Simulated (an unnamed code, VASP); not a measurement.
One calculation of Y3Ge, two programs

File INCAR:

```
PREC     = Accurate       # precision mode
ENCUT    = 520            # plane-wave cutoff, eV
EDIFF    = 1E-6           # SCF threshold, eV
ISMEAR   = -1             # smearing method
SIGMA    = 0.05           # smearing width, eV
LREAL    = F              # projectors in reciprocal space
LASPH    = T              # aspherical terms in the spheres
NELM     = 80             # most SCF steps
ALGO     = Fast           # electronic algorithm
ISIF     = 2              # what is computed and relaxed
LWAVE    = F              # write WAVECAR
LCHARG   = F              # write CHGCAR
GGA      = RE             # functional
NBANDS   = 32             # bands
```

File KPOINTS:

```
Automatic mesh
0
Gamma
  5 5 5
```

Contents of POSCAR:

```
Y3Ge
1.0
   -2.2653940000      2.2653940000      5.1970200000
    2.2653940000     -2.2653940000      5.1970200000
    2.2653940000      2.2653940000     -5.1970200000
Y Ge
3 1
Direct
    0.5000000000      0.5000000000      0.0000000000
    0.2500000000      0.7500000000      0.5000000000
    0.7500000000      0.2500000000      0.5000000000
    0.0000000000      0.0000000000      0.0000000000
```

Contents of input.yaml:

```yaml
crystal:
  lattice:
    - [-2.265394, 2.265394, 5.19702]
    - [2.265394, -2.265394, 5.19702]
    - [2.265394, 2.265394, -5.19702]
  atoms:
    - { symbol: "Y", position: [0.5, 0.5, 0.0] }
    - { symbol: "Y", position: [0.25, 0.75, 0.5] }
    - { symbol: "Y", position: [0.75, 0.25, 0.5] }
    - { symbol: Ge, position: [0.0, 0.0, 0.0] }
hamiltonian:
  xc: revpbe
  pseudopotentials: { kind: paw }
kpoints:
  mp_grid: { grid: [5, 5, 5] }
  band_path:
    path:
      - [[0.0, 0.0, 0.0], [0.0, 0.0, 0.5], [-0.0950054939, 0.0950054939, 0.5], [-0.2975027469, 0.2975027469, 0.2975027469], [0.0, 0.0, 0.0], [0.5, 0.5, -0.5], [0.2975027469, 0.7024972531, -0.2975027469], [0.0, 0.5, 0.0], [0.25, 0.25, 0.25], [0.5, 0.5, -0.0950054939], [0.5, 0.5, -0.5]]
      - [[0.0, 0.0, 0.5], [0.25, 0.25, 0.25]]
    npoints: 14
scf:
  occupations: { method: fermi_dirac, width: 0.05 }
  n_extra_bands: 10
output:
  forces: true
  stress: true
  eigenvalues: true
  fatbands: true
```

Alike in both runs: functional revPBE; k mesh 5 × 5 × 5; occupations fermi-dirac, width 0.05 eV; no spin polarisation.

|  | VASP | unnamed code |
| --- | --- | --- |
| version | VASP 6.6.1 | unnamed code |
| potentials or method | VASP PAW PBE potentials, release 64 (Y_sv, Ge_d) | unnamed-code PAW |
| plane-wave cutoff (eV) | 520 | 420 |
| valence electrons in the cell | 47 | 47 |
| task | single point | band structure |

```tsv
	VASP	unnamed code	unnamed code less VASP
gap on the k mesh at the Fermi level (eV)	none	none	-
pressure (GPa)	1.1	1.1	+0.07
traceless stress, the component that is largest in VASP (GPa)	-0.18	-0.17	+0.012
```

VASP's potentials were made for PBE, not for revPBE. A gap of «none» marks a metal or a gap that the smearing closes.

Time and hardware:

|  | VASP | unnamed code |
| --- | --- | --- |
| wall time | not given | 13 s |
| run on | 1 core | 2 threads |
| processor | virtual AMD Turin | Arm Neoverse V1 |
| launch command | `mpirun -np 1 vasp_std > vasp.out` | `dft run input.yaml --threads 2 --pin off --max-ram 5632MiB --backend cpu --events-out ev --progress --plain --runs-dir out` |

Each run was timed once on a host shared with other jobs, which can slow it. A time includes anything else that the run computed. The unnamed code was a development build. These times show the scale of the cost.
